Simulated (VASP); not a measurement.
Write the native input for VASP 6.6.1 that does the following.

```yaml
Task: single point
Functional: revPBE
Dispersion: D3(BJ)
Potentials_or_basis: VASP PAW PBE potentials, release 64 (Mo_sv, Si)
Cutoff: 520 eV
k_mesh: 7 × 7 × 4
Occupations: fermi-dirac, width 0.05 eV
Spin: no spin polarisation
Dipole_correction: no
Further_INCAR_settings: ALGO = Normal; EDIFF = 1e-06; NBANDS = 43
```

The structure of Si2Mo lies in POSCAR:

```
Si2Mo
1.0
    4.5234061718      0.0000000000      0.0000000000
   -2.2617030859      3.9173846564      0.0000000000
    0.0000000000      0.0000000000      6.5035330798
Mo Si
3 6
Direct
    0.5000000000      0.5000000000      0.8333333333
    0.0000000000      0.5000000000      0.1666666667
    0.5000000000      0.0000000000      0.5000000000
    0.1638911055      0.3277822109      0.5000000000
    0.6722177891      0.8361088945      0.1666666667
    0.8361088945      0.1638911055      0.8333333333
    0.8361088945      0.6722177891      0.5000000000
    0.3277822109      0.1638911055      0.1666666667
    0.1638911055      0.8361088945      0.8333333333
```

One way to write it, as run:

INCAR

```
PREC = Accurate
ENCUT = 520
EDIFF = 1E-6
ISMEAR = -1
SIGMA = 0.05
LREAL = F
LASPH = T
NELM = 60
ALGO = Normal
ISIF = 2
LWAVE = F
LCHARG = F
GGA = RE
IVDW = 12
NBANDS = 43
```

KPOINTS

```
regular mesh
0
Gamma
  7 7 4
```

Potentials or basis: VASP PAW PBE potentials, release 64 (Mo_sv, Si).

Command:

```bash
$ cat potpaw_PBE.64/Mo_sv/POTCAR potpaw_PBE.64/Si/POTCAR > POTCAR
$ mpirun -np 1 vasp_std > vasp.out
```

It gave:

```
Pressure                   : -0.1 GPa
Largest force              : 0.011 eV/Å
Band gap on the k mesh     : 0.27 eV (least direct gap 0.69 eV)
Dispersion energy per atom : -1.161 eV
```

Caveat: the dispersion term is far too large for a dense solid, which distorts pressure and volume; the PAW data sets were made with another functional, which shifts forces and pressure a little.

Wall time 110 s on 1 thread of Oxide Virtual Turin-like Processor (shared host), peak memory 0.25 GiB.
